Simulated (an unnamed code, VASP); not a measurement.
Sn3H in VASP and in the unnamed code

The input INCAR:

```
PREC     = Accurate       # precision mode
ENCUT    = 520            # plane-wave cutoff, eV
EDIFF    = 1E-6           # SCF threshold, eV
ISMEAR   = 0              # smearing method
SIGMA    = 0.1            # smearing width, eV
LREAL    = F              # projectors in reciprocal space
LASPH    = T              # aspherical terms in the spheres
NELM     = 100            # most SCF steps
ALGO     = Normal         # electronic algorithm
ISIF     = 2              # what is computed and relaxed
LWAVE    = F              # write WAVECAR
LCHARG   = F              # write CHGCAR
GGA      = PE             # functional
NBANDS   = 30             # bands
```

KPOINTS

```
Automatic mesh
0
Gamma
  6 6 2
```

The input POSCAR:

```
Sn3H
1.0
    3.4701126800      0.0000000000      0.0000000000
   -1.7350563400      3.0052057400      0.0000000000
    0.0000000000      0.0000000000     10.8462251500
Sn H
3 1
Direct
    0.0000000000      0.0000000000      0.0000000000
    0.6666666700      0.3333333300      0.7309134000
    0.6666666700      0.3333333300      0.2690866000
    0.0000000000      0.0000000000      0.5000000000
```

Input for the unnamed code:

```yaml
crystal:
  lattice:
    - [3.47011268, 0.0, 0.0]
    - [-1.73505634, 3.00520574, 0.0]
    - [0.0, 0.0, 10.84622515]
  atoms:
    - { symbol: Sn, position: [0.0, 0.0, 0.0] }
    - { symbol: Sn, position: [0.66666667, 0.33333333, 0.7309134] }
    - { symbol: Sn, position: [0.66666667, 0.33333333, 0.2690866] }
    - { symbol: H, position: [0.0, 0.0, 0.5] }
basis:
  ecutwfc: 420
kpoints:
  mp_grid: { grid: [6, 6, 2] }
hamiltonian:
  xc: pbe
scf:
  occupations: { method: gaussian, width: 0.1 }
  lower_state_search: "off"
output:
  forces: true
  stress: true
  eigenvalues: true
```

Change from the starting cell: species swapped into the Mg3Zn type (P-6m2, No. 187).

Alike in both runs: task single point; functional PBE; k mesh 6 × 6 × 2; occupations gaussian, width 0.1 eV; no spin polarisation.

|  | VASP | unnamed code |
| --- | --- | --- |
| version | VASP 6.6.1 | unnamed code |
| potentials or method | VASP PAW PBE potentials, release 64 (Sn_d, H) | scalar-relativistic, plane waves, PAW |
| plane-wave cutoff (eV) | 520 | 420 |
| valence electrons in the cell | 43 | 43 |

```csv
,VASP,unnamed code,unnamed code less VASP
gap on the k mesh at the Fermi level (eV),none,none,-
pressure (GPa),-5.0,-5.0,+0.05
"traceless stress, the component that is largest in VASP (GPa)",-1.03,-1.03,+0.001
rms of the force components (eV/Å),0.221,0.221,-0.0003
```

Atom by atom the forces differ by 0.000 eV/Å (rms over components). A gap of «none» marks a metal or a gap that the smearing closes. The functional is the same, so the differences come from potentials, cutoffs and numerics.

Run times:

|  | VASP | unnamed code |
| --- | --- | --- |
| wall time | not given | 2.9 s |
| run on | 1 core | 1 thread |
| processor | Intel Xeon 6975P-C (Granite Rapids) | Arm Neoverse V2 |
| launch command | `mpirun -np 1 vasp_std > vasp.out` | `dft run input.yaml --threads 1 --pin off --max-ram 2560MiB --backend cpu --events-out ev --progress --plain --runs-dir out` |

Each time is that of a single run on a shared host, so it is rough. A run may also have computed things that aren't shown. The unnamed code was a development build.
